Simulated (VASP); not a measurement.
Te2Mo, 3 atoms in the cell. The cell holds a slab with vacuum, 3 atoms: a = 3.455 Å, b = 3.455 Å, c = 31.534 Å, α = 90.00°, β = 90.00°, γ = 120.00°.  This cell differs from its parent crystal: strain -3.0%.

```yaml
Program: VASP 6.6.1
Task: single point
Functional: PBE
Potentials_or_basis: VASP PAW PBE potentials, release 64 (Mo_sv, Te)
Cutoff: 520 eV
k_mesh: 12 × 12 × 1
Occupations: fermi-dirac, width 0.02 eV
Spin: no spin polarisation
Dipole_correction: yes
Further_INCAR_settings: ALGO = Normal; EDIFF = 1e-06; NBANDS = 20
```

Potentials or basis: VASP PAW PBE potentials, release 64 (Mo_sv, Te).

Run with:

```console
$ cat potpaw_PBE.64/Mo_sv/POTCAR potpaw_PBE.64/Te/POTCAR > POTCAR
$ mpirun -np 1 vasp_std > vasp.out
```

Hardware: 1 thread of Intel(R) Xeon(R) 6975P-C (Granite Rapids), on a shared host.

**Question.** Estimate the wall time of this run.

**Answer.** Wall time 99 s on 1 thread of Intel(R) Xeon(R) 6975P-C (Granite Rapids), on a shared host, peak memory 0.52 GiB. Counts: scf iterations 22, k points 19.
